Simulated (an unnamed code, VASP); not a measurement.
## One calculation of Li3Sc, two programs

Contents of INCAR:

```
PREC = Accurate ; ENCUT = 520
EDIFF = 1E-6 ; ISMEAR = 0
SIGMA = 0.1 ; LREAL = False
LASPH = True ; NELM = 100
ALGO = Fast ; ISIF = 2
LWAVE = False ; LCHARG = True
GGA = PE ; LELF = True
LVHAR = True ; NBANDS = 30
```

The input KPOINTS:

```
Automatic mesh
0
Gamma
  4 4 4
```

The input POSCAR:

```
Li3Sc
1.0
    4.9058853900      0.0000000000      0.0000000000
    0.0000000000      4.9058853900      0.0000000000
    0.0000000000      0.0000000000      5.3481609200
Li Sc
6 2
Direct
    0.5000000000      0.0000000000      0.7072967400
    0.0000000000      0.5000000000      0.7927032600
    0.0000000000      0.5000000000      0.2072967400
    0.5000000000      0.0000000000      0.2927032600
    0.5000000000      0.5000000000      0.7500000000
    0.5000000000      0.5000000000      0.2500000000
    0.0000000000      0.0000000000      0.0000000000
    0.0000000000      0.0000000000      0.5000000000
```

Input for the unnamed code:

```yaml
crystal:
  lattice:
    - [4.90588539, 0.0, 0.0]
    - [0.0, 4.90588539, 0.0]
    - [0.0, 0.0, 5.34816092]
  atoms:
    - { symbol: Li, position: [0.5, 0.0, 0.70729674] }
    - { symbol: Li, position: [0.0, 0.5, 0.79270326] }
    - { symbol: Li, position: [0.0, 0.5, 0.20729674] }
    - { symbol: Li, position: [0.5, 0.0, 0.29270326] }
    - { symbol: Li, position: [0.5, 0.5, 0.75] }
    - { symbol: Li, position: [0.5, 0.5, 0.25] }
    - { symbol: Sc, position: [0.0, 0.0, 0.0] }
    - { symbol: Sc, position: [0.0, 0.0, 0.5] }
basis:
  ecutwfc: 420
kpoints:
  mp_grid: { grid: [4, 4, 4] }
hamiltonian:
  xc: pbe
scf:
  occupations: { method: gaussian, width: 0.1 }
  lower_state_search: "off"
output:
  forces: true
  stress: true
  eigenvalues: true
```

Alike in both runs: task single point; functional PBE; k mesh 4 × 4 × 4; occupations gaussian, width 0.1 eV; no spin polarisation.

```csv
,VASP,unnamed code
version,VASP 6.6.1,unnamed code
potentials or method,"VASP PAW PBE potentials, release 64 (Li_sv, Sc_sv)","scalar-relativistic, plane waves, PAW"
plane-wave cutoff (eV),520,420
valence electrons in the cell,40,40
```

|  | VASP | unnamed code | unnamed code less VASP |
| --- | --- | --- | --- |
| gap on the k mesh at the Fermi level (eV) | none | none | - |
| rms of the force components (eV/Å) | 0.511 | 0.511 | -0.0003 |

Atom by atom the forces differ by 0.000 eV/Å (rms over components). A gap of «none» marks a metal or a gap that the smearing closes. The functional is the same, so the differences come from potentials, cutoffs and numerics.

Noted on VASP's run: the cutoff is under 1.25 times that of the potentials, so the pressure is a little rough.

How long it took:

|  | unnamed code | VASP |
| --- | --- | --- |
| wall time | 2.5 s | not given |
| run on | 1 thread | 1 core |
| processor | Intel Xeon Platinum 8488C (Sapphire Rapids) | Intel Xeon 6975P-C (Granite Rapids) |
| launch command | `dft run input.yaml --threads 1 --pin off --max-ram 2560MiB --backend cpu --events-out ev --progress --plain --runs-dir out` | `mpirun -np 1 vasp_std > vasp.out` |

Each time is that of a single run on a host shared with other jobs, which can slow it. A run may also have computed things that aren't shown. The unnamed code was a development build. These times show the scale of the cost.
